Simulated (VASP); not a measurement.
Set up this calculation in VASP 6.6.1, as the native input.

```
Task                   : single point
Functional             : PBEsol
Potentials or basis    : VASP PAW PBE potentials, release 64 (Sb, Mg)
Cutoff                 : 600 eV
k mesh                 : 7 × 7 × 4
Occupations            : fermi-dirac, width 0.05 eV
Spin                   : no spin polarisation
Dipole correction      : no
Further INCAR settings : ALGO = Normal; EDIFF = 1e-06; NBANDS = 16
```

The structure of Mg3Sb2 lies in POSCAR:

```
Mg3Sb2
1.0
    4.5200734898      0.0000000000      0.0000000000
   -2.2600367449      3.9144984691      0.0000000000
    0.0000000000      0.0000000000      7.1460961066
Sb Mg
2 3
Direct
    0.6666666667      0.3333333333      0.7650000000
    0.3333333333      0.6666666667      0.2350000000
    0.0000000000      0.0000000000      0.0000000000
    0.6666666667      0.3333333333      0.3700000000
    0.3333333333      0.6666666667      0.6300000000
```

This cell differs from its parent crystal: volume scaled by 0.96.

One way to write it, as run:

INCAR

```
SYSTEM = Mg3Sb2
  PREC = Accurate
  ENCUT = 600
  EDIFF = 1E-6
  ISMEAR = -1
  SIGMA = 0.05
  LREAL = .FALSE.
  LASPH = .TRUE.
  NELM = 120
  ALGO = Normal
  ISIF = 2
  LWAVE = .FALSE.
  LCHARG = .FALSE.
  GGA = PS
  NBANDS = 16
  GGA_COMPAT = .FALSE.
```

KPOINTS

```
Automatic mesh
0
G
  7 7 4
  0 0 0
```

Potentials or basis: VASP PAW PBE potentials, release 64 (Sb, Mg).

Run with:

```console
$ cat potpaw_PBE.64/Sb/POTCAR potpaw_PBE.64/Mg/POTCAR > POTCAR
$ mpirun -np 1 vasp_std > vasp.out
```

Results of the run:

- Pressure: 1.6 GPa
- Largest force: 0.623 eV/Å
- Band gap on the k mesh: 0.38 eV, indirect (least direct gap 1.34 eV)

Caveat: the PAW data sets were made with another functional, which shifts forces and pressure a little; spin-orbit coupling is left out, which moves the levels of the heavy elements.

Wall time 56 s on 1 thread of Intel(R) Xeon(R) Platinum 8175M CPU @ 2.50GHz (Skylake/Cascade Lake), on a shared host, peak memory 0.29 GiB.
